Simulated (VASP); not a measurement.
Input of a VASP 6.6.1 run:

File INCAR:

```
PREC = Accurate
ENCUT = 600
EDIFF = 1E-6
ISMEAR = 0
SIGMA = 0.1
LREAL = False
LASPH = True
NELM = 80
ALGO = Normal
ISIF = 4
LWAVE = False
LCHARG = False
GGA = PS
IBRION = 2
NSW = 50
EDIFFG = -0.01
```

The input KPOINTS:

```
Automatic mesh
0
Gamma
  6 6 6
```

The input POSCAR:

```
InP3
1.0
    3.6545062968      2.1099301942      3.1854893681
   -3.6545062968      2.1099301942      3.1854893681
    0.0000000000     -4.2198603884      3.1854893682
In P
2 6
Direct
    0.2749767908      0.2749767908      0.2749767908
    0.7250232092      0.7250232092      0.7250232092
    0.7929932733      0.2399267243      0.7929932733
    0.7929932733      0.7929932733      0.2399267243
    0.2399267243      0.7929932733      0.7929932733
    0.2070067267      0.7600732757      0.2070067267
    0.7600732757      0.2070067267      0.2070067267
    0.2070067267      0.2070067267      0.7600732757
```

Potentials or basis: VASP PAW PBE potentials, release 64 (In_d, P).

Command:

```bash
$ cat potpaw_PBE.64/In_d/POTCAR potpaw_PBE.64/P/POTCAR > POTCAR
$ mpirun -np 1 vasp_std > vasp.out
```

(1) Predict the band gap on the k mesh.

Results:

(1) zero (bands 28 and 29 overlap by 0.39 eV).

Caveat: semilocal functionals underestimate gaps, and a narrow one can read as zero; spin-orbit coupling is left out, which moves the levels of the heavy elements.

The PBEsol cell relaxation behind this (8 atoms in its input) took 6.7 min of wall time on one MPI rank of Intel Xeon 6975P-C (Granite Rapids). The host was shared with other jobs, which can slow a run.
